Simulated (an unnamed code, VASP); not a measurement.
## One calculation of Pb8CS8O, two programs

Contents of INCAR:

```
SYSTEM = Pb8CS8O
  PREC = Accurate
  ENCUT = 520
  EDIFF = 1E-7
  ISMEAR = 0
  SIGMA = 0.05
  LREAL = Auto
  LASPH = .True.
  NELM = 100
  ALGO = Normal
  ISIF = 2
  LWAVE = .False.
  LCHARG = .False.
  LDIPOL = .True.
  IDIPOL = 3
  DIPOL = 0.5 0.5 0.282
  GGA = PE
  NBANDS = 100
```

Contents of KPOINTS:

```
regular mesh
0
Gamma
  3 3 1
  0 0 0
```

POSCAR

```
Pb8CS8O
1.0
    8.4980431765      0.0000000000      0.0000000000
    0.0000000000      8.4980431765      0.0000000000
    0.0000000000      0.0000000000     20.7166259994
Pb S C O
8 8 1 1
Direct
    0.2500000000      0.2500000000      0.1930816341
    0.2500000000      0.7500000000      0.1930816341
    0.7500000000      0.2500000000      0.1930816341
    0.7500000000      0.7500000000      0.1930816341
    0.0000000000      0.0000000000      0.3242142808
    0.0000000000      0.5000000000      0.3242142808
    0.5000000000      0.0000000000      0.3242142808
    0.5000000000      0.5000000000      0.3242142808
    0.0000000000      0.0000000000      0.1930816341
    0.0000000000      0.5000000000      0.1930816341
    0.5000000000      0.0000000000      0.1930816341
    0.5000000000      0.5000000000      0.1930816341
    0.2500000000      0.2500000000      0.3230985962
    0.2500000000      0.7500000000      0.3230985962
    0.7500000000      0.2500000000      0.3230985962
    0.7500000000      0.7500000000      0.3230985962
    0.6729822694      0.0000000000      0.4690255064
    0.8270177306      0.0000000000      0.4690255064
```

Input for the unnamed code:

```yaml
crystal:
  lattice:
    - [8.4980431765, 0.0, 0.0]
    - [0.0, 8.4980431765, 0.0]
    - [0.0, 0.0, 20.7166259994]
  atoms:
    - { symbol: Pb, position: [0.25, 0.25, 0.1930816341] }
    - { symbol: Pb, position: [0.25, 0.75, 0.1930816341] }
    - { symbol: Pb, position: [0.75, 0.25, 0.1930816341] }
    - { symbol: Pb, position: [0.75, 0.75, 0.1930816341] }
    - { symbol: S, position: [0.0, 0.0, 0.1930816341] }
    - { symbol: S, position: [0.0, 0.5, 0.1930816341] }
    - { symbol: S, position: [0.5, 0.0, 0.1930816341] }
    - { symbol: S, position: [0.5, 0.5, 0.1930816341] }
    - { symbol: Pb, position: [0.0, 0.0, 0.3242142808] }
    - { symbol: Pb, position: [0.0, 0.5, 0.3242142808] }
    - { symbol: Pb, position: [0.5, 0.0, 0.3242142808] }
    - { symbol: Pb, position: [0.5, 0.5, 0.3242142808] }
    - { symbol: S, position: [0.25, 0.25, 0.3230985962] }
    - { symbol: S, position: [0.25, 0.75, 0.3230985962] }
    - { symbol: S, position: [0.75, 0.25, 0.3230985962] }
    - { symbol: S, position: [0.75, 0.75, 0.3230985962] }
    - { symbol: C, position: [0.6729822694, 0.0, 0.4690255064] }
    - { symbol: O, position: [0.8270177306, 0.0, 0.4690255064] }
basis:
  ecutwfc: 420
kpoints:
  mp_grid: { grid: [3, 3, 1] }
hamiltonian:
  xc: pbe
scf:
  occupations: { method: gaussian, width: 0.05 }
output:
  forces: true
  eigenvalues: true
efield:
  axis: 3
  dipole_correction: true
  ramp_width: 0.04
```

Alike in both runs: task single point; functional PBE; k mesh 3 × 3 × 1; occupations gaussian, width 0.05 eV; no spin polarisation.

|  | VASP | unnamed code |
| --- | --- | --- |
| version | VASP 6.6.1 | unnamed code |
| potentials or method | VASP PAW PBE potentials, release 64 (Pb_d, S, C, O) | scalar-relativistic, plane waves, PAW |
| plane-wave cutoff (eV) | 520 | 420 |
| valence electrons in the cell | 170 | 170 |

The unnamed code gave:

```
gap on the k mesh at the Fermi level (eV) : 1.20
least direct gap on the mesh (eV)         : 1.21
rms of the force components (eV/Å)        : 2.034
```

Problem. Estimate VASP's values.

Solution. gap on the k mesh at the Fermi level (eV): 1.20; least direct gap on the mesh (eV): 1.21; rms of the force components (eV/Å): 1.969.

Neither program's run includes spin-orbit coupling.

Run times:

|  | unnamed code | VASP |
| --- | --- | --- |
| wall time | 24 s | not given |
| run on | 4 threads | 1 core |
| processor | Arm Neoverse V1 | Intel Xeon 8259CL |
| launch command | `dft run input.yaml --threads 4 --pin off --max-ram 12288MiB --backend cpu --events-out ev --progress --plain --runs-dir out` | `mpirun -np 1 vasp_std > vasp.out` |

Each run was timed once on a host shared with other jobs, which can slow it. A run may also have computed things that aren't shown. The unnamed code was a development build.
